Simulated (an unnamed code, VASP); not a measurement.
Two plane-wave programs on Pt

```
Pt
1.0
     2.75887    0.00000    0.00000
    -1.37943    2.38925    0.00000
     0.00000    0.00000    7.17008
Pt
3
Direct
  0.00000 0.00000 0.00000
  0.33333 0.66667 0.33333
  0.66667 0.33333 0.66667
```

Alike in both runs: task relaxation of cell and atoms; functional PBE; k mesh 18 × 18 × 7; occupations gaussian, width 0.1 eV; no spin polarisation.

|  | VASP | unnamed code |
| --- | --- | --- |
| version | VASP 6.6.1 | unnamed code |
| potentials or method | VASP PAW PBE potentials, release 64 (Pt) | scalar-relativistic, plane waves, PAW |
| plane-wave cutoff (eV) | 600 | 420 |
| valence electrons in the cell | 30 | 54 |

VASP gave:

| Item | Value |
| --- | --- |
| gap on the k mesh at the Fermi level, each at its own relaxed structure (eV) | none |
| relaxed volume (Å³/atom) | 15.62 |
| relaxed length of the cell vector where the two differ most in proportion (Å) | 2.805 |

Estimate the unnamed code's values.

gap on the k mesh at the Fermi level, each at its own relaxed structure (eV): none; relaxed volume (Å³/atom): 15.64; relaxed length of the cell vector where the two differ most in proportion (Å): 2.807.

A gap of «none» marks a metal or a gap that the smearing closes. VASP's potentials hold 30 valence electrons a cell and the unnamed code's 54, so a difference there can come from the potentials and not from the codes.

Spin-orbit coupling is off throughout.

Run times:

|  | VASP | unnamed code |
| --- | --- | --- |
| wall time | not given | 239 s |
| run on | 1 core | 1 thread |
| processor | AMD EPYC 9R45 (Zen 5) | Intel Xeon at 2.5 GHz (Skylake/Cascade Lake) |
| launch command | `mpirun -np 1 vasp_std > vasp.out` | `dft run input.yaml --threads 1 --pin off --max-ram 2560MiB --backend cpu --events-out ev --progress --plain --runs-dir out` |

Each time is that of a single run on a host shared with other jobs, which can slow it. The unnamed code's time covers its whole relaxation, of 5 steps. The unnamed code was a development build. These times show the scale of the cost.
